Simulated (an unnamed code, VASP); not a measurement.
**Two plane-wave programs on TaN**

```
Ta N
1.0
     5.17892    0.00000    0.00000
    -2.58946    4.48508    0.00000
     0.00000    0.00000    2.89600
Ta N
3 3
Direct
  0.33333 0.66667 0.50000
  0.66667 0.33333 0.50000
  0.00000 0.00000 0.00000
  0.39337 0.00000 0.00000
  0.60663 0.60663 0.00000
  0.00000 0.39337 0.00000
```

Alike in both runs: task single point; functional PBEsol; k mesh 12 × 12 × 12; occupations gaussian, width 0.1 eV; no spin polarisation.

|  | VASP | unnamed code |
| --- | --- | --- |
| version | VASP 6.6.1 | unnamed code |
| potentials or method | VASP PAW PBE potentials, release 64 (Ta_pv, N) | scalar-relativistic, plane waves, PAW |
| plane-wave cutoff (eV) | 520 | 420 |
| valence electrons in the cell | 48 | 54 |

|  | VASP | unnamed code | unnamed code less VASP |
| --- | --- | --- | --- |
| gap on the k mesh at the Fermi level (eV) | none | none | - |
| pressure (GPa) | 0.9 | 0.0 | -0.88 |
| traceless stress, the component that is largest in VASP (GPa) | -0.07 | 0.00 | +0.076 |
| rms of the force components (eV/Å) | 0.004 | 0.000 | -0.0037 |

VASP's potentials were made for PBE, not for PBEsol. Atom by atom the forces differ by 0.004 eV/Å (rms over components). A gap of «none» marks a metal or a gap that the smearing closes. The functional is the same, so the differences come from potentials, cutoffs and numerics. VASP's potentials hold 48 valence electrons a cell and the unnamed code's 54, so a difference there can come from the potentials and not from the codes.

Neither program's run includes spin-orbit coupling.

Run times:

- unnamed code: 23 s of wall time on 1 thread of an Arm Neoverse V2, started by `dft run input.yaml --threads 1 --pin off --max-ram 2560MiB --backend cpu --events-out ev --progress --plain --runs-dir out`.

Each run was timed once on a shared host, so it is rough. A run may also have computed things that aren't shown. The unnamed code was a development build. These times show the scale of the cost.
